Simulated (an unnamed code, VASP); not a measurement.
# AgBr: VASP beside the unnamed code

File INCAR:

```
ALGO     = Normal         # electronic algorithm
EDIFF    = 1E-7           # SCF threshold, eV
EDIFFG   = -0.02          # ionic threshold
ENCUT    = 500            # plane-wave cutoff, eV
GGA      = RE             # functional
GGA_COMPAT= F            
IBRION   = 2              # ionic algorithm
ISIF     = 3              # what is computed and relaxed
ISMEAR   = -1             # smearing method
IVDW     = 12             # dispersion correction
LASPH    = T              # aspherical terms in the spheres
LCHARG   = F              # write CHGCAR
LREAL    = F              # projectors in reciprocal space
LWAVE    = F              # write WAVECAR
NELM     = 120            # most SCF steps
NELMIN   = 4            
NSW      = 80             # ionic steps
PREC     = Accurate       # precision mode
SIGMA    = 0.05           # smearing width, eV
```

The input KPOINTS:

```
k-points
0
Gamma
  8 8 8
```

File POSCAR:

```
AgBr
1.0
    0.0000000000      2.8701500000      2.8701500000
    2.8701500000      0.0000000000      2.8701500000
    2.8701500000      2.8701500000      0.0000000000
Ag Br
1 1
Direct
    0.0000000000      0.0000000000      0.0000000000
    0.5000000000      0.5000000000      0.5000000000
```

The input input.yaml:

```yaml
crystal:
  lattice:
    - [0.0, 2.87015, 2.87015]
    - [2.87015, 0.0, 2.87015]
    - [2.87015, 2.87015, 0.0]
  atoms:
    - { symbol: Ag, position: [0.0, 0.0, 0.0] }
    - { symbol: Br, position: [0.5, 0.5, 0.5] }
kpoints:
  mp_grid: { grid: [8, 8, 8] }
scf:
  occupations: { method: fermi_dirac, width: 0.05 }
hamiltonian:
  xc: revpbe
  dispersion: d3bj
  pseudopotentials: { kind: all_electron, lapw: { basis_error: 0.001 } }
output:
  forces: true
  stress: true
relax:
  f_tol: 0.02
  max_steps: 60
  cell: {}
```

Alike in both runs: task relaxation of cell and atoms; functional revPBE; dispersion D3(BJ); k mesh 8 × 8 × 8; occupations fermi-dirac, width 0.05 eV; no spin polarisation.

```csv
,VASP,unnamed code
version,VASP 6.6.1,unnamed code
potentials or method,"VASP PAW PBE potentials, release 64 (Ag, Br), cutoff 500 eV","all-electron LAPW, scalar-relativistic"
```

The unnamed code gave:

- relaxed volume (Å³/atom): 23.30
- relaxed length of the cell vector where the two differ most (Å): 4.039

What did VASP give for the same quantities?

Relaxed volume (Å³/atom): 23.29; relaxed length of the cell vector where the two differ most (Å): 4.039.

VASP's potentials were made for PBE, not for revPBE. The unnamed code ran all-electron here, and VASP with PAW potentials.

How long it took:

|  | VASP | unnamed code |
| --- | --- | --- |
| wall time | not given | 14 s |
| run on | 1 core | 1 thread |
| processor | Intel Xeon Platinum 8375C (Ice Lake) | Intel Xeon Platinum 8488C (Sapphire Rapids) |
| launch command | `mpirun -np 1 vasp_std > vasp.out` | `dft run input.yaml --threads 1 --pin off --max-ram 3072MiB --backend cpu --events-out ev --progress --plain --runs-dir out` |

Each run was timed once on a shared host, so it is rough. The unnamed code's time covers its whole relaxation, of 4 steps. The unnamed code was a development build.
